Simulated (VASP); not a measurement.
Runs of VASP 6.6.1 on CaF2. The structure is that of space group P4/mmm (No. 123), or close to it. The cells are those of the table. 

```csv
cell,gap on the mesh (eV),pressure (GPa)
"a = 3.632, b = 3.632, c = 3.221 Å, 3 atoms",4.50,-4.2
"a = 3.528, b = 3.528, c = 3.414 Å, 3 atoms",3.58,-4.4
"a = 3.801, b = 3.801, c = 2.942 Å, 3 atoms",5.05,-3.5
"a = 3.689, b = 3.689, c = 3.123 Å, 3 atoms",4.84,(c)
"a = 3.958, b = 3.958, c = 2.712 Å, 3 atoms",(a),(b)
```

Alike in all rows: task single point; level PBEsol; potentials or basis VASP PAW PBE potentials, release 64 (Ca_sv, F); no spin polarisation; k mesh 8 × 8 × 8; cutoff (eV) 600; smearing gaussian 0.05 eV.

**Question.** Fill in the values left out.

**Answer.** (a) 4.59; (b) -2.8; (c) -4.0.

Caveats: the PAW data sets were made with another functional, which shifts forces and pressure a little.

A k mesh can miss the band edges.

Run times: 5 timed runs behind this (PBEsol single point; inputs of 3 atoms) took 43 to 57 s of wall time each (median 48 s), on one MPI rank of AMD EPYC 9R45 (Zen 5). Launch command: `mpirun -np 1 vasp_std > vasp.out`. The hosts were shared with other jobs.
